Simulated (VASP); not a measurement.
# InP in VASP: single point with PBE+D3(BJ)

Aim: the single point of InP with PBE+D3(BJ).

Program: VASP 6.6.1. These are calculated values, not measurements. Logs are shortened: lines on timing, memory, paths and dates and some standing lists are left out, and cuts for length are marked.

## Step 1: The cell of the first run

The cell holds a slab with vacuum, 18 atoms: a = 4.168 Å, b = 5.894 Å, c = 30.672 Å, α = 90.00°, β = 90.00°, γ = 90.00°.

## Step 2: Single point, PBE+D3(BJ)

INCAR reads:

```
PREC = Accurate ; ENCUT = 400
EDIFF = 1E-6 ; ISMEAR = 0
SIGMA = 0.03 ; LREAL = F
LASPH = T ; NELM = 120
ALGO = Normal ; ISIF = 2
LWAVE = F ; LCHARG = F
LDIPOL = T ; IDIPOL = 3
DIPOL = 0.5 0.5 0.500 ; GGA = PE
IVDW = 12 ; NBANDS = 96
GGA_COMPAT = F ; NELMDL = -8
```

KPOINTS reads:

```
Automatic mesh
0
Gamma
  4 4 1
```

POSCAR reads:

```
InP
1.0
    4.1679522987      0.0000000000      0.0000000000
    0.0000000000      5.8943747264      0.0000000000
    0.0000000000      0.0000000000     30.6717735684
In P
9 9
Direct
    0.0000000000      0.0574366967      0.2420068476
    0.5000000000      0.4860101834      0.2927643882
    1.0000000000     -0.0099902878      0.3651991239
    0.5000000000      0.4882504771      0.4315154166
    1.0000000000     -0.0096203713      0.5000009940
    0.5000000000      0.4882398895      0.5684874488
    1.0000000000     -0.0100025002      0.6348017295
    0.5000000000      0.4859856009      0.7072379927
    1.0000000000      0.0573913800      0.7579923154
    0.5000000000      0.2703250548      0.2197428455
    1.0000000000      0.7370593935      0.2969794824
    0.5000000000      0.2423647566      0.3629979979
    1.0000000000      0.7381888039      0.4325037146
    0.5000000000      0.2405291193      0.5000004701
    1.0000000000      0.7381788139      0.5674967931
    0.5000000000      0.2423469716      0.6370032078
    1.0000000000      0.7370305149      0.7030193351
    0.5000000000      0.2702755030      0.7802564222
```

Potentials or basis: VASP PAW PBE potentials, release 64 (In_d, P).

Started as:

```
cat potpaw_PBE.64/In_d/POTCAR potpaw_PBE.64/P/POTCAR > POTCAR
mpirun -np 1 vasp_std > vasp.out
```

OUTCAR:

```text
PREC = Accurate
   ENCUT = 400
   EDIFF = 1E-6
   ISMEAR = 0
   LREAL = F
   LASPH = T
   NELM = 120
   ISIF = 2
   GGA = PE
   IVDW = 12
   NELMDL = -8
 IVDW          = 12

 ion  position               nearest neighbor table
   1  0.000  0.057  0.242-  10 2.53  10 2.53  11 2.53   2 3.63   2 3.63   3 3.80
   2  0.500  0.486  0.293-  11 2.56  11 2.56  10 2.58  12 2.59   1 3.63   1 3.63
   3  0.000  0.990  0.365-  13 2.54  12 2.56  12 2.56  11 2.57   1 3.80
   4  0.500  0.488  0.432-  13 2.55  13 2.55  12 2.55  14 2.56
   5  0.000  0.990  0.500-  15 2.55  13 2.55  14 2.55  14 2.55
   6  0.500  0.488  0.568-  15 2.55  15 2.55  16 2.55  14 2.56
   7  0.000  0.990  0.635-  15 2.54  16 2.56  16 2.56  17 2.57   9 3.80
   8  0.500  0.486  0.707-  17 2.56  17 2.56  18 2.58  16 2.59   9 3.63   9 3.63
   9  0.000  0.057  0.758-  18 2.53  18 2.53  17 2.53   8 3.63   8 3.63   7 3.80
  10  0.500  0.270  0.220-   1 2.53   1 2.53   2 2.58
  11  0.000  0.737  0.297-   1 2.53   2 2.56   2 2.56   3 2.57
  12  0.500  0.242  0.363-   4 2.55   3 2.56   3 2.56   2 2.59
  13  0.000  0.738  0.433-   3 2.54   5 2.55   4 2.55   4 2.55
  14  0.500  0.241  0.500-   5 2.55   5 2.55   4 2.56   6 2.56
  15  0.000  0.738  0.567-   7 2.54   5 2.55   6 2.55   6 2.55
  16  0.500  0.242  0.637-   6 2.55   7 2.56   7 2.56   8 2.59
  17  0.000  0.737  0.703-   9 2.53   8 2.56   8 2.56   7 2.57
  18  0.500  0.270  0.780-   9 2.53   9 2.53   8 2.58

  LATTYP: Found a simple orthorhombic cell.
 ALAT       =     4.1679522987
 B/A-ratio  =     1.4142135763
 C/A-ratio  =     7.3589550384

  Lattice vectors:

 A1 = (   4.1679522987,   0.0000000000,   0.0000000000)
 A2 = (   0.0000000000,   5.8943747264,   0.0000000000)
 A3 = (   0.0000000000,   0.0000000000,  30.6717735684)

Analysis of symmetry for initial positions (statically):
=====================================================================
 Subroutine PRICEL returns:
 Original cell was already a primitive cell.

 Routine SETGRP: Setting up the symmetry group for a
 simple orthorhombic supercell.

 Subroutine GETGRP returns: Found  2 space group operations
 (whereof  2 operations were pure point group operations)
 out of a pool of  8 trial point group operations.

The static configuration has the point symmetry C_1h.

Analysis of symmetry for dynamics (positions and initial velocities):
=====================================================================
 Subroutine PRICEL returns:
 Original cell was already a primitive cell.

 Routine SETGRP: Setting up the symmetry group for a
 simple orthorhombic supercell.

 Subroutine GETGRP returns: Found  2 space group operations
 (whereof  2 operations were pure point group operations)
 out of a pool of  8 trial point group operations.

The dynamic configuration has the point symmetry C_1h.

 Subroutine INISYM returns: Found  2 space group operations
 (whereof  2 operations are pure point group operations),
 and found     1 'primitive' translations

----------------------------------------------------------------------------------------

                                     Primitive cell

  volume of cell :     753.5280

  direct lattice vectors                    reciprocal lattice vectors
     4.167952299  0.000000000  0.000000000     0.239925970  0.000000000  0.000000000
     0.000000000  5.894374726  0.000000000     0.000000000  0.169653279  0.000000000
     0.000000000  0.000000000 30.671773568     0.000000000  0.000000000  0.032603266

  length of vectors
     4.167952299  5.894374726 30.671773568     0.239925970  0.169653279  0.032603266

  position of ions in fractional coordinates (direct lattice)
     0.000000000  0.057436697  0.242006848
     0.500000000  0.486010183  0.292764388
     0.000000000  0.990009712  0.365199124
     0.500000000  0.488250477  0.431515417
     0.000000000  0.990379629  0.500000994
     0.500000000  0.488239890  0.568487449
[... 10 lines left out ...]
     0.000000000  0.737030515  0.703019335
     0.500000000  0.270275503  0.780256422

  ion indices of the primitive-cell ions
   primitive index   ion index
                 1           1
                 2           2
                 3           3
                 4           4
                 5           5
                 6           6
[... 10 lines left out ...]
                17          17
                18          18

----------------------------------------------------------------------------------------

 KPOINTS: Automatic mesh

Automatic generation of k-mesh.
 Grid dimensions read from file:
 generate k-points for:    4    4    1

 Generating k-lattice:

  Cartesian coordinates                     Fractional coordinates (reciprocal lattice)
     0.059981493  0.000000000  0.000000000     0.250000000  0.000000000  0.000000000
     0.000000000  0.042413320  0.000000000     0.000000000  0.250000000  0.000000000
     0.000000000  0.000000000  0.032603266     0.000000000  0.000000000  1.000000000

  Length of vectors
     0.059981493  0.042413320  0.032603266

  Shift w.r.t. Gamma in fractional coordinates (k-lattice)
     0.000000000  0.000000000  0.000000000

 Subroutine IBZKPT returns following result:
 ===========================================

 Found      9 irreducible k-points:

 Following reciprocal coordinates:
            Coordinates               Weight
  0.000000  0.000000  0.000000      1.000000
  0.250000  0.000000  0.000000      2.000000
  0.500000  0.000000  0.000000      1.000000
  0.000000  0.250000  0.000000      2.000000
  0.250000  0.250000  0.000000      4.000000
  0.500000  0.250000  0.000000      2.000000
  0.000000  0.500000  0.000000      1.000000
  0.250000  0.500000  0.000000      2.000000
  0.500000  0.500000  0.000000      1.000000
   k-points           NKPTS =      9   k-points in BZ     NKDIM =      9   number of bands    NBANDS=     96
   number of dos      NEDOS =    301   number of ions     NIONS =     18
   total plane-waves  NPLWV = 224000
   dimension x,y,z NGX =    28 NGY =   40 NGZ =  200
   dimension x,y,z NGXF=    56 NGYF=   80 NGZF=  400
   ions per type =               9   9
   NGX,Y,Z   is equivalent  to a cutoff of  11.17, 11.28, 10.84 a.u.
   NGXF,Y,Z  is equivalent  to a cutoff of  22.34, 22.56, 21.68 a.u.
 SYSTEM =  unknown system
   PREC   = accura    normal or accurate (medium, high low for compatibility)
   ISTART =      0    job   : 0-new  1-cont  2-samecut
   ICHARG =      2    charge: 1-file 2-atom 10-const
   ISPIN  =      1    spin polarized calculation?
   LNONCOLLINEAR =      F non collinear calculations
   LSORBIT =      F    spin-orbit coupling
   LASPH  =      T    aspherical Exc in radial PAW
   ENCUT  =  400.0 eV  29.40 Ry    5.42 a.u.   6.80  9.61 50.02*2*pi/ulx,y,z
   NELM   =    120;   NELMIN=  2; NELMDL= -8     # of ELM steps
   EDIFF  = 0.1E-05   stopping-criterion for ELM
   LREAL  =      F    real-space projection
   EDIFFG = 0.1E-04   stopping-criterion for IOM
   NSW    =      0    number of steps for IOM
   IBRION =     -1    ionic relax: 0-MD 1-quasi-New 2-CG
   NFREE  =      0    steps in history (QN), initial steepest desc. (CG)
   ISIF   =      2    stress and relaxation
   ISYM   =      2    0-nonsym 1-usesym 2-fastsym
   POTIM  = 0.5000    time-step for ionic-motion
   TEBEG  =    0.0;   TEEND  =   0.0 temperature during run
   PSTRESS=    0.0 pullay stress
   NELECT =     162.0000    total number of electrons
   NUPDOWN=      -1.0000    fix difference up-down
   EMIN   =  10.00;   EMAX   =-10.00  energy-range for DOS
   EFERMI =   0.00;   METHOD = LEGACY
   ISMEAR =     0;   SIGMA  =   0.03  broadening in eV -4-tet -1-fermi 0-gaus
   EFERMI_NEDOS =   21; number of points for ismear=-14 and -15
   IALGO  =     38    algorithm
   IMIX   =      4    mixing-type and parameters
     AMIX     =   0.40;   BMIX     =  1.00
     AMIX_MAG =   1.60;   BMIX_MAG =  1.00
  volume/ion in A,a.u.               =      41.86       282.50
  Fermi-wavevector in a.u.,A,eV,Ry     =   0.980724  1.853299 13.086344  0.961819
  Thomas-Fermi vector in A             =   2.111676
   LORBIT       =      0    0 simple, 1 ext, 2 COOP (PROOUT), +10 PAW based schemes
   GGA     = PE    functional components
   LHFCALC =     F    Hartree Fock is set to
   AEXX    =    0.0000 exact exchange contribution
   IVDW    =    12    specifies the selected vdW correction
   LEPSILON=     F    determine dielectric tensor
   LRPA    =     F    only Hartree local field effects (RPA)
 non-spin polarized calculation
 Gauss-broadening in eV      SIGMA  =   0.03
  energy-cutoff  :      400.00
  volume of cell :      753.53
 maximum number of plane-waves:     13720
 NGX is ok and might be reduce to    28
   NGX = 13   NGY = 19   NGZ =101

 dipolmoment           0.000000      0.000000      0.000007 electrons x Angstroem

 number of electron     162.0000025 magnetization

 dipolmoment           0.000000      0.000000     -0.000008 electrons x Angstroem

 Free energy of the ion-electron system (eV)
  ---------------------------------------------------
  ext. energy  EPLUGINS =         0.00000000
  ---------------------------------------------------
  free energy    TOTEN  =       -73.63075932 eV

  energy without entropy =      -73.63075932  energy(sigma->0) =      -73.63075932

 E-fermi :   1.2664     XC(G=0):  -6.0786

 val. band max:        1.0734008436   @ k =   0.0000   0.0000   0.0000
 cond. band min:       2.0070620084   @ k =   0.0000   0.0000   0.0000
 fundamental gap:      0.9336611648
 Fermi energy:         1.2664223445

 k-point     1 :       0.0000    0.0000    0.0000
  band No.  band energies     occupation
      1     -13.3000      2.00000
      2     -13.2999      2.00000
      3     -13.2490      2.00000
      4     -13.2351      2.00000
      5     -13.2180      2.00000
      6     -13.1990      2.00000
[... 85 lines left out ...]
     92       4.1167      0.00000
     93       4.6660      0.00000

 k-point     2 :       0.2500    0.0000    0.0000
  band No.  band energies     occupation
      1     -13.2993      2.00000
      2     -13.2991      2.00000
      3     -13.2277      2.00000
      4     -13.2249      2.00000
      5     -13.2149      2.00000
      6     -13.2146      2.00000
[... 757 lines left out ...]
     92       5.1635      0.00000
     93       5.3062      0.00000
 [bands above 93 left out]

------------------------ aborting loop because EDIFF is reached ----------------------------------------

 vacuum level on the upper side and lower side of the slab       (xc-potential included)        -0.150        -0.150

 Edisp (eV)   -4.83739

 E8    (eV) :    -2.1838

  FORCE on cell =-STRESS in cart. coord.  units (eV):
  Direction    XX          YY          ZZ          XY          YZ          ZX
  --------------------------------------------------------------------------------------
  -------------------------------------------------------------------------------------
  Total      -0.90291    -1.57155    -0.38570     0.00000     0.00141     0.00000
  in kB      -1.91981    -3.34148    -0.82009     0.00000     0.00299     0.00000
  external pressure =       -2.03 kB  Pullay stress =        0.00 kB

 VOLUME and BASIS-vectors are now :
 -----------------------------------------------------------------------------
  energy-cutoff  :      400.00
  volume of cell :      753.53
      direct lattice vectors                 reciprocal lattice vectors
     4.167952299  0.000000000  0.000000000     0.239925970  0.000000000  0.000000000
     0.000000000  5.894374726  0.000000000     0.000000000  0.169653279  0.000000000
     0.000000000  0.000000000 30.671773568     0.000000000  0.000000000  0.032603266

 POSITION                                       TOTAL-FORCE (eV/Angst)
 -----------------------------------------------------------------------------------
      0.00000      0.33855      7.42278         0.000000      0.000488      0.013232
      2.08398      2.86473      8.97960         0.000000     -0.002460      0.020637
      0.00000      5.83549     11.20130         0.000000      0.010538      0.020197
      2.08398      2.87793     13.23534         0.000000     -0.011391      0.000465
      0.00000      5.83767     15.33592         0.000000      0.009340     -0.000095
      2.08398      2.87787     17.43652         0.000000     -0.011345     -0.000748
[... 10 lines left out ...]
      0.00000      4.34433     21.56285         0.000000      0.007640      0.028471
      2.08398      1.59311     23.93185         0.000000     -0.013445     -0.002349
 -----------------------------------------------------------------------------------
    total drift:                                0.000000      0.001953     -0.000001

  FREE ENERGIE OF THE ION-ELECTRON SYSTEM (eV)
  ---------------------------------------------------
  free  energy   TOTEN  =       -78.4681448295 eV

  energy  without entropy=      -78.4681448295  energy(sigma->0) =      -78.46814483

 vacuum level on the upper side and lower side of the slab         6.084         6.084
```

Run time: 14 min. Hardware: 1 thread of AMD EPYC 7R43 (Zen 3), shared host; peak memory 0.64 GiB.

What came out:

```
Free energy                : -78.4681 eV
Largest force              : 0.030 eV/Å
Band gap on the k mesh     : 0.93 eV
Dispersion energy per atom : -0.269 eV
```

Forces in eV/Å, atoms in the order of the input:
```
In   0.000  0.000  0.013
In   0.000 -0.002  0.021
In   0.000  0.011  0.020
In   0.000 -0.011  0.000
In   0.000  0.009  0.000
In   0.000 -0.011 -0.001
In   0.000  0.010 -0.020
In   0.000 -0.003 -0.021
In   0.000  0.001 -0.013
P    0.000 -0.014  0.003
P    0.000  0.008 -0.029
P    0.000 -0.005 -0.012
P    0.000  0.012 -0.011
P    0.000 -0.006  0.000
P    0.000  0.012  0.011
P    0.000 -0.005  0.012
P    0.000  0.008  0.028
P    0.000 -0.013 -0.002
```

Caveat: spin-orbit coupling is left out, which moves the levels of the heavy elements.
